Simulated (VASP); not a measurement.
**ZnBrF: single point with HSE06**

The system is ZnBrF, a slab with vacuum.

```xyz
3
Lattice="3.3847 0.0000 0.0000 -1.6923 2.9312 0.0000 0.0000 0.0000 28.9512" Properties=species:S:1:pos:R:3 pbc="T T T"
Zn    0.0000    1.9541    9.2257
F     1.6923    0.9771   10.2590
Br    1.6923    0.9771    7.5153
```

```
Program                            : VASP 6.6.1
Task                               : single point
Functional                         : HSE06
Potentials or basis                : VASP PAW PBE potentials, release 64 (Zn, F, Br)
Cutoff                             : 520 eV
k mesh                             : 6 × 6 × 1
Occupations                        : fermi-dirac, width 0.02 eV
Spin                               : no spin polarisation
Dipole correction                  : yes
Grid for exact exchange (PRECFOCK) : Normal
Further INCAR settings             : ALGO = Normal; EDIFF = 1e-06; NBANDS = 20
Share of exact exchange            : 0.25
Screening parameter                : 0.2079 1/Å
```

```
Largest force          : 0.027 eV/Å
Band gap on the k mesh : 2.41 eV
```

Forces on the atoms (eV/Å):
```
Zn   0.000  0.000 -0.006
F    0.000  0.000  0.027
Br   0.000  0.000 -0.020
```

Levels at points of the mesh, in eV from the valence-band top:
| k point | band 11 | band 12 | band 13 | band 14 | band 15 | band 16 |
| --- | --- | --- | --- | --- | --- | --- |
| (0.00, 0.00, 0.00) | -3.21 | 0.00 | 0.00 | 2.41 | 6.33 | 6.77 |
| (0.50, 0.00, 0.00) | -4.80 | -1.81 | -1.11 | 4.27 | 5.98 | 8.50 |

Wall time 51 min on 1 thread of Intel Xeon 8259CL, on a shared host, peak memory 0.61 GiB.

Caveat: the PAW data sets were made with another functional, which shifts forces and pressure a little.
